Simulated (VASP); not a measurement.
Crystal: CdO.

```xyz
2
Lattice="0.0000 2.3337 2.3337 2.3337 0.0000 2.3337 2.3337 2.3337 0.0000" Properties=species:S:1:pos:R:3 pbc="T T T"
Cd    0.0000    0.0000    0.0000
O     2.3337    2.3337    2.3337
```

Base run:

* Program: VASP 6.6.1
* Functional: RPBE
* Dispersion: D3(BJ)
* Potentials or basis: VASP PAW PBE potentials, release 64 (Cd, O)
* Cutoff: 600 eV
* k mesh: 10 × 10 × 10
* Occupations: fermi-dirac, width 0.05 eV
* Spin: no spin polarisation

Its results: band gap on the k mesh zero (bands 9 and 10 overlap by 0.31 eV); pressure -6.7 GPa.

The run is repeated on the same cell with these changes: functional from RPBE to PBE. What comes out?

Band gap on the k mesh zero (bands 9 and 10 overlap by 0.39 eV); pressure 7.0 GPa.

Caveats: semilocal functionals underestimate gaps, so a narrow gap can read as zero; the cell stands under tension (at least some runs); the PAW data sets were made with another functional, which shifts forces and pressure a little (at least some runs); the cell stands under pressure (at least some runs).

Wall-clock times with 2 atoms in the input: RPBE+D3(BJ) single point, 18 s on one MPI rank of AMD EPYC 9R14 (Zen 4); PBE+D3(BJ) single point, 43 s on one MPI rank of AMD EPYC 7R43 (Zen 3). Launch command: `mpirun -np 1 vasp_std > vasp.out`. This isn't a like-for-like benchmark. The hosts were shared, so the times are rough.
